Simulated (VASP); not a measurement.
# Fe (P6/mmm) in VASP: a series of runs

Runs on Fe. Level: revPBE. Tasks: single point.

All numbers are computed with VASP 6.6.1; they aren't measurements. Logs are shortened: lines on timing, memory, paths and dates and some standing lists are left out, and cuts for length are marked.

## 1. The cell of the first run

The structure is hexagonal, space group P6/mmm (No. 191). Conventional cell: a = 4.107 Å, b = 4.107 Å, c = 2.344 Å, α = 90.00°, β = 90.00°, γ = 120.00°. Fe (site symmetry 6/mmm) has 14 Fe at 2.34 to 2.64 Å within 3.1 Å. Fe (site symmetry -6m2) has 11 Fe at 2.34 to 2.64 Å within 3.1 Å.

This isn't the form of Fe at room conditions, which is bcc.

## 2. Single point, revPBE, collinear spin, ferromagnetic start (11.41 Å³/atom)

INCAR reads:

```
PREC = Accurate
ENCUT = 520
EDIFF = 1E-6
ISMEAR = -1
SIGMA = 0.05
LREAL = False
LASPH = True
NELM = 150
ALGO = Normal
ISIF = 2
LWAVE = False
LCHARG = True
ISPIN = 2
MAGMOM = 2.648 2.584 2.584
LORBIT = 11
LMAXMIX = 4
GGA = RE
LELF = True
LVHAR = True
NBANDS = 23
```

KPOINTS reads:

```
Automatic mesh
0
Gamma
  10 10 15
```

POSCAR reads:

```
Fe
1.0
    4.1065545173      0.0000000000      0.0000000000
   -2.0532772587      3.5563805340      0.0000000000
    0.0000000000      0.0000000000      2.3436957428
Fe
3
Direct
    0.0000000000      1.0000000000      0.0000000000
    0.3333333333      0.6666666667      0.5000000000
    0.6666666667      0.3333333333      0.5000000000
```

Potentials or basis: VASP PAW PBE potentials, release 64 (Fe).

On the command line:

```console
$ cat potpaw_PBE.64/Fe/POTCAR > POTCAR
$ mpirun -np 1 vasp_std > vasp.out
```

OUTCAR:

```text
PREC = Accurate
   ENCUT = 520
   EDIFF = 1E-6
   ISMEAR = -1
   LREAL = False
   LASPH = True
   NELM = 150
   ISIF = 2
   ISPIN = 2
   LORBIT = 11
   GGA = RE

 ion  position               nearest neighbor table
   1  0.000  0.000  0.000-   2 2.64   3 2.64   2 2.64   3 2.64   3 2.64   3 2.64   2 2.64   2 2.64
                             3 2.64   3 2.64   2 2.64   2 2.64
   2  0.333  0.667  0.500-   3 2.37   3 2.37   3 2.37   1 2.64   1 2.64   1 2.64   1 2.64   1 2.64
                             1 2.64
   3  0.667  0.333  0.500-   2 2.37   2 2.37   2 2.37   1 2.64   1 2.64   1 2.64   1 2.64   1 2.64
                             1 2.64

  LATTYP: Found a hexagonal cell.
 ALAT       =     4.1065545173
 C/A-ratio  =     0.5707207180

  Lattice vectors:

 A1 = (   4.1065545173,   0.0000000000,   0.0000000000)
 A2 = (  -2.0532772587,   3.5563805340,   0.0000000000)
 A3 = (   0.0000000000,   0.0000000000,   2.3436957428)

Analysis of symmetry for initial positions (statically):
=====================================================================
 Subroutine PRICEL returns:
 Original cell was already a primitive cell.

 Routine SETGRP: Setting up the symmetry group for a
 hexagonal supercell.

 Subroutine GETGRP returns: Found 24 space group operations
 (whereof 24 operations were pure point group operations)
 out of a pool of 24 trial point group operations.

The static configuration has the point symmetry D_6h.

Analysis of symmetry for dynamics (positions and initial velocities):
=====================================================================
 Subroutine PRICEL returns:
 Original cell was already a primitive cell.

 Routine SETGRP: Setting up the symmetry group for a
 hexagonal supercell.

 Subroutine GETGRP returns: Found 24 space group operations
 (whereof 24 operations were pure point group operations)
 out of a pool of 24 trial point group operations.

The dynamic configuration has the point symmetry D_6h.

Analysis of structural, dynamic, and magnetic symmetry:
=====================================================================
 Subroutine PRICEL returns:
 Original cell was already a primitive cell.

 Routine SETGRP: Setting up the symmetry group for a
 hexagonal supercell.

 Subroutine GETGRP returns: Found 24 space group operations
 (whereof 24 operations were pure point group operations)
 out of a pool of 24 trial point group operations.

The overall configuration has the point symmetry D_6h.

 Subroutine INISYM returns: Found 24 space group operations
 (whereof 24 operations are pure point group operations),
 and found     1 'primitive' translations

----------------------------------------------------------------------------------------

                                     Primitive cell

  volume of cell :      34.2284

  direct lattice vectors                    reciprocal lattice vectors
     4.106554517  0.000000000  0.000000000     0.243513144  0.140592379  0.000000000
    -2.053277259  3.556380534  0.000000000     0.000000000  0.281184758  0.000000000
     0.000000000  0.000000000  2.343695743     0.000000000  0.000000000  0.426676544

  length of vectors
     4.106554517  4.106554517  2.343695743     0.281184758  0.281184758  0.426676544

  position of ions in fractional coordinates (direct lattice)
     0.000000000  0.000000000  0.000000000
     0.333333333  0.666666667  0.500000000
     0.666666667  0.333333333  0.500000000

  ion indices of the primitive-cell ions
   primitive index   ion index
                 1           1
                 2           2
                 3           3

----------------------------------------------------------------------------------------

 KPOINTS: Automatic mesh

Automatic generation of k-mesh.
 Grid dimensions read from file:
 generate k-points for:   10   10   15

 Generating k-lattice:

  Cartesian coordinates                     Fractional coordinates (reciprocal lattice)
     0.024351314  0.014059238  0.000000000     0.100000000 -0.000000000  0.000000000
     0.000000000  0.028118476  0.000000000     0.000000000  0.100000000  0.000000000
     0.000000000  0.000000000  0.028445103     0.000000000  0.000000000  0.066666667

  Length of vectors
     0.028118476  0.028118476  0.028445103

  Shift w.r.t. Gamma in fractional coordinates (k-lattice)
     0.000000000  0.000000000  0.000000000

 Subroutine IBZKPT returns following result:
 ===========================================

 Found    112 irreducible k-points:

 Following reciprocal coordinates:
            Coordinates               Weight
  0.000000  0.000000  0.000000      1.000000
  0.100000  0.000000  0.000000      6.000000
  0.200000  0.000000  0.000000      6.000000
  0.300000  0.000000  0.000000      6.000000
  0.400000  0.000000  0.000000      6.000000
  0.500000 -0.000000  0.000000      3.000000
[... 16 lines left out ...]
  0.300000  0.100000  0.066667     24.000000
  0.400000  0.100000  0.066667     24.000000
[... 96 lines left out ...]
[... 15 lines left out ...]
     22      15.6137      0.00000
     23      24.6999      0.00000

 k-point     3 :       0.2000    0.0000    0.0000
  band No.  band energies     occupation
      1      -2.0247      1.00000
      2       1.4855      1.00000
      3       1.9588      1.00000
      4       2.4665      1.00000
      5       2.5003      1.00000
      6       3.0097      1.00000
[... 15 lines left out ...]
     22      17.7581      0.00000
     23      25.2614      0.00000
[... 495 lines left out ...]
 k-point    23 :       0.3000    0.1000    0.0667
  band No.  band energies     occupation
      1      -0.8367      1.00000
      2       1.2023      1.00000
      3       1.4484      1.00000
      4       2.3317      1.00000
      5       2.6767      1.00000
      6       2.9592      1.00000
[... 15 lines left out ...]
     22      21.6522      0.00000
     23      23.1810      0.00000

 k-point    24 :       0.4000    0.1000    0.0667
  band No.  band energies     occupation
      1      -0.0311      1.00000
      2       0.7642      1.00000
      3       1.0994      1.00000
      4       2.5188      1.00000
      5       2.6823      1.00000
      6       2.7995      1.00000
[... 15 lines left out ...]
     22      21.9956      0.00000
     23      23.6803      0.00000

 [... further k-points ...]

 spin component 2

 k-point     1 :       0.0000    0.0000    0.0000
  band No.  band energies     occupation
      1      -2.3094      1.00000
      2       2.9510      1.00000
      3       4.2847      1.00000
      4       4.2847      1.00000
      5       4.2992      1.00000
      6       4.2992      1.00000
[... 15 lines left out ...]
     22      15.6958      0.00000
     23      25.0564      0.00000

 k-point     2 :       0.1000    0.0000    0.0000
  band No.  band energies     occupation
      1      -2.1774      1.00000
      2       2.9395      1.00000
      3       3.8576      1.00000
      4       4.1440      1.00000
      5       4.1681      1.00000
      6       4.5479      1.00000
[... 15 lines left out ...]
     22      16.5108      0.00000
     23      25.2610      0.00000

 k-point     3 :       0.2000    0.0000    0.0000
  band No.  band energies     occupation
      1      -1.7884      1.00000
      2       2.8222      1.00000
      3       3.3515      1.00000
      4       3.8820      1.00000
      5       4.1741      1.00000
      6       4.6664      1.00000
[... 15 lines left out ...]
     22      18.5118      0.00000
     23      25.8570      0.00000
[... 495 lines left out ...]
 k-point    23 :       0.3000    0.1000    0.0667
  band No.  band energies     occupation
      1      -0.5663      1.00000
      2       2.1491      1.00000
      3       2.6002      1.00000
      4       3.9647      1.00000
      5       4.4387      1.00000
      6       4.6555      1.00000
[... 15 lines left out ...]
     22      22.2069      0.00000
     23      23.7308      0.00000

 k-point    24 :       0.4000    0.1000    0.0667
  band No.  band energies     occupation
      1       0.3085      1.00000
      2       1.2643      1.00000
      3       2.3860      1.00000
      4       4.1768      1.00000
      5       4.4146      1.00000
      6       4.6611      1.00000
[... 15 lines left out ...]
     22      22.6506      0.00000
     23      24.0702      0.00000

 [... further k-points ...]

------------------------ aborting loop because EDIFF is reached ----------------------------------------

  FORCE on cell =-STRESS in cart. coord.  units (eV):
  Direction    XX          YY          ZZ          XY          YZ          ZX
  --------------------------------------------------------------------------------------
  -------------------------------------------------------------------------------------
  Total        2.7567405      2.7567405      2.4588373     -0.0000000     -0.0000000     -0.0000000
  in kB      129.0385341    129.0385341    115.0941681     -0.0000000     -0.0000000     -0.0000000
  external PRESSURE =     124.3904121 kB  Pullay stress =       0.0000000 kB

 VOLUME and BASIS-vectors are now :
 -----------------------------------------------------------------------------
  energy-cutoff  :      520.00
  volume of cell :       34.23
      direct lattice vectors                 reciprocal lattice vectors
     4.106554517  0.000000000  0.000000000     0.243513144  0.140592379  0.000000000
    -2.053277259  3.556380534  0.000000000     0.000000000  0.281184758  0.000000000
     0.000000000  0.000000000  2.343695743     0.000000000  0.000000000  0.426676544

 POSITION                                       TOTAL-FORCE (eV/Angst)
 -----------------------------------------------------------------------------------
      0.00000      0.00000      0.00000        -0.000000      0.000000      0.000000
     -0.00000      2.37092      1.17185        -0.000000      0.000000     -0.000000
      2.05328      1.18546      1.17185         0.000000      0.000000      0.000000
 -----------------------------------------------------------------------------------
    total drift:                               -0.000000      0.000000      0.000000

  FREE ENERGIE OF THE ION-ELECTRON SYSTEM (eV)
  ---------------------------------------------------
  free  energy   TOTEN  =       -22.9410997327 eV

  energy  without entropy=      -22.9125217800  energy(sigma->0) =      -22.92681076

 total charge

# of ion       s       p       d       tot
------------------------------------------
    1        0.481   0.534   6.210   7.224
    2        0.503   0.530   6.276   7.309
    3        0.503   0.530   6.276   7.309
--------------------------------------------------
tot          1.486   1.594  18.761  21.841

 magnetization (x)

# of ion       s       p       d       tot
------------------------------------------
    1       -0.011  -0.050   2.573   2.512
    2       -0.012  -0.032   2.357   2.313
    3       -0.012  -0.032   2.357   2.313
--------------------------------------------------
tot         -0.035  -0.114   7.288   7.138
```

Run time: 2.2 min. Hardware: 1 thread of AMD EPYC 9R45 (Zen 5), shared host; peak memory 0.21 GiB.

What came out:

* Free energy: -22.9411 eV
* Pressure: 12.4 GPa
* Net moment: 7.17 μB per cell
* Site moments: Fe +2.51, +2.31 (each value once) μB
* Valence electrons inside the program's atomic spheres: Fe 7.22, 7.31 (each value once)

Stress tensor (GPa, compression positive):
```
12.90  0.00  0.00
 0.00 12.90  0.00
 0.00  0.00 11.51
```

Caveat: the cell stands under pressure; the PAW data sets were made with another functional, which shifts forces and pressure a little.

## 3. Single point, revPBE, collinear spin, ferromagnetic start (11.91 Å³/atom)

This run uses another cell than the first one, of 11.91 Å³/atom.

INCAR is that of step 2.

KPOINTS reads:

```
regular mesh
0
Gamma
  10 10 15
```

POSCAR reads:

```
Fe
1.0
    4.1652275089      0.0000000000      0.0000000000
   -2.0826137545      3.6071928353      0.0000000000
    0.0000000000      0.0000000000      2.3771816347
Fe
3
Direct
    0.0000000000      1.0000000000      0.0000000000
    0.3333333333      0.6666666667      0.5000000000
    0.6666666667      0.3333333333      0.5000000000
```

Potentials or basis: VASP PAW PBE potentials, release 64 (Fe).

On the command line:

```console
$ cat potpaw_PBE.64/Fe/POTCAR > POTCAR
$ mpirun -np 1 vasp_std > vasp.out
```

It took 1.8 min on 1 thread of AMD EPYC 9R45 (Zen 5), shared host; peak memory 0.22 GiB.

The run converged. Its results:

```
Free energy                                           : -23.0223 eV
Pressure                                              : 5.3 GPa
Net moment                                            : 7.50 μB per cell
Site moments                                          : Fe +2.56, +2.46 (each value once) μB
Valence electrons inside the program's atomic spheres : Fe 7.14, 7.22 (each value once)
```

Stress tensor (GPa, compression positive):
```
5.83 0.00 0.00
0.00 5.83 0.00
0.00 0.00 4.24
```

Levels at points of the mesh, in eV from the Fermi level:
Spin up:
| k point | band 12 | band 13 | band 14 | band 15 | band 16 | band 17 | band 18 | band 19 | band 20 | band 21 |
| --- | --- | --- | --- | --- | --- | --- | --- | --- | --- | --- |
| (0.00, 0.00, 0.00) | -1.58 | -1.57 | -1.57 | -0.58 | -0.58 | 5.66 | 5.66 | 5.69 | 5.69 | 8.01 |
| (0.50, 0.00, 0.00) | -1.09 | -0.87 | -0.85 | -0.82 | -0.64 | -0.43 | -0.15 | 6.15 | 14.21 | 14.26 |
Spin down:
| k point | band 5 | band 6 | band 7 | band 8 | band 9 | band 10 | band 11 | band 12 |
| --- | --- | --- | --- | --- | --- | --- | --- | --- |
| (0.00, 0.00, 0.00) | -1.70 | -1.70 | -1.64 | -0.98 | 0.19 | 0.19 | 1.38 | 1.38 |
| (0.50, 0.00, 0.00) | -1.68 | -1.32 | -1.01 | -0.83 | -0.03 | 0.82 | 1.48 | 1.49 |

Caveat: the cell stands under pressure; the PAW data sets were made with another functional, which shifts forces and pressure a little.

## 4. Single point, revPBE, collinear spin, ferromagnetic start (12.40 Å³/atom)

This run uses another cell than the first one, of 12.40 Å³/atom.

INCAR reads:

```
SYSTEM = Fe
PREC = Accurate
ENCUT = 520
EDIFF = 1E-7
ISMEAR = -1
SIGMA = 0.05
LREAL = .FALSE.
LASPH = .TRUE.
NELM = 150
ALGO = Normal
ISIF = 2
LWAVE = .FALSE.
LCHARG = .FALSE.
ISPIN = 2
MAGMOM = 2.648 2.584 2.584
LORBIT = 11
LMAXMIX = 4
GGA = RE
NBANDS = 23
```

KPOINTS reads:

```
Automatic mesh
0
G
  10 10 15
  0 0 0
```

POSCAR reads:

```
Fe
1.0
    4.2222925111      0.0000000000      0.0000000000
   -2.1111462556      3.6566125768      0.0000000000
    0.0000000000      0.0000000000      2.4097498137
Fe
3
Direct
    0.0000000000      1.0000000000      0.0000000000
    0.3333333333      0.6666666667      0.5000000000
    0.6666666667      0.3333333333      0.5000000000
```

On the command line:

```console
$ cat potpaw_PBE.64/Fe/POTCAR > POTCAR
$ mpirun -np 1 vasp_std > vasp.out
```

It took 1.8 min on 1 thread of AMD EPYC 9R45 (Zen 5), shared host; peak memory 0.23 GiB.

The run converged. Its results:

| Item | Value |
| --- | --- |
| Free energy | -23.0442 eV |
| Pressure | -0.3 GPa |
| Net moment | 7.78 μB per cell |
| Site moments | Fe +2.63, +2.58 (each value once) μB |
| Valence electrons inside the program's atomic spheres | Fe 7.07, 7.14 (each value once) |

Stress tensor (GPa, compression positive):
```
-0.01  0.00  0.00
 0.00 -0.01  0.00
 0.00  0.00 -0.93
```

Levels at points of the mesh, in eV from the Fermi level:
Spin up:
```
           k point  band 14  band 15  band 16  band 17  band 18  band 19
(0.00, 0.00, 0.00)    -1.63    -0.71    -0.71     5.38     5.38     5.41
(0.50, 0.00, 0.00)    -0.96    -0.95    -0.78    -0.60    -0.17     5.74
```
Spin down:
```tsv
k point	band 4	band 5	band 6	band 7	band 8	band 9	band 10	band 11	band 12	band 13
(0.00, 0.00, 0.00)	-1.60	-1.60	-1.60	-1.51	-0.86	0.24	0.24	1.38	1.38	1.40
(0.50, 0.00, 0.00)	-1.56	-1.52	-1.19	-0.90	-0.73	-0.07	0.85	1.47	1.48	1.50
```

Caveat: the PAW data sets were made with another functional, which shifts forces and pressure a little.

## 5. Single point, revPBE (9.32 Å³/atom)

This run uses another cell than the first one, of 9.32 Å³/atom.

INCAR reads:

```
PREC = Accurate ; ENCUT = 520
EDIFF = 1E-6 ; ISMEAR = -1
SIGMA = 0.1 ; LREAL = F
LASPH = T ; NELM = 60
ALGO = Normal ; ISIF = 2
LWAVE = F ; LCHARG = T
GGA = RE ; LELF = T
LVHAR = T ; NBANDS = 19
```

KPOINTS reads:

```
Automatic mesh
0
Gamma
  11 11 14
```

POSCAR reads:

```
Fe
1.0
    3.7168795228      0.0000000000      0.0000000000
   -1.8584397614      3.2189120896      0.0000000000
    0.0000000000      0.0000000000      2.3361906625
Fe
3
Direct
    0.0000000000      0.0000000000      0.0000000000
    0.3333333333      0.6666666667      0.5000000000
    0.6666666667      0.3333333333      0.5000000000
```

On the command line:

```console
$ cat potpaw_PBE.64/Fe/POTCAR > POTCAR
$ mpirun -np 1 vasp_std > vasp.out
```

It took 99 s on 1 thread of Intel Xeon 8259CL, shared host; peak memory 0.18 GiB.

It converged, with:

```yaml
Free_energy: -22.2769 eV
Pressure: 43.4 GPa
Band_gap_on_the_k_mesh: zero (bands 12 and 13 overlap by 1.75 eV)
```

Stress tensor (GPa, compression positive):
```
44.87  0.00  0.00
 0.00 44.87  0.00
 0.00  0.00 40.61
```

Levels at points of the mesh, in eV from the Fermi level:
```tsv
k point	band 10	band 11	band 12	band 13	band 14	band 15
(0.00, 0.00, 0.00)	-1.56	-1.01	-1.01	-0.92	-0.92	1.12
(0.00, 0.00, 0.50)	-1.54	0.48	0.48	0.89	0.89	1.63
```

Caveat: the cell stands under pressure; the PAW data sets were made with another functional, which shifts forces and pressure a little; the run has no spin polarisation.

## 6. Overview

```tsv
spin	cell	k mesh	smearing	gap on the mesh (eV)	pressure (GPa)	moment (μB)
collinear, ferromagnetic start	a = 4.107, b = 4.107, c = 2.344 Å, angles 90.0, 90.0, 120.0°, 3 atoms	10 × 10 × 15	fermi-dirac 0.05 eV	none	12.4	7.17
collinear, ferromagnetic start	a = 4.165, b = 4.165, c = 2.377 Å, angles 90.0, 90.0, 120.0°, 3 atoms	10 × 10 × 15	fermi-dirac 0.05 eV	none	5.3	7.50
collinear, ferromagnetic start	a = 4.222, b = 4.222, c = 2.410 Å, angles 90.0, 90.0, 120.0°, 3 atoms	10 × 10 × 15	fermi-dirac 0.05 eV	none	-0.3	7.78
off	a = 3.717, b = 3.717, c = 2.336 Å, angles 90.0, 90.0, 120.0°, 3 atoms	11 × 11 × 14	fermi-dirac 0.1 eV	none	43.4	-
```

Alike in all rows: task single point; level revPBE; potentials or basis VASP PAW PBE potentials, release 64 (Fe); cutoff (eV) 520.

Caveats: the PAW data sets were made with another functional, which shifts forces and pressure a little; the cell stands under pressure (at least some runs).

Absolute energies hang on the potentials; compare differences alone.
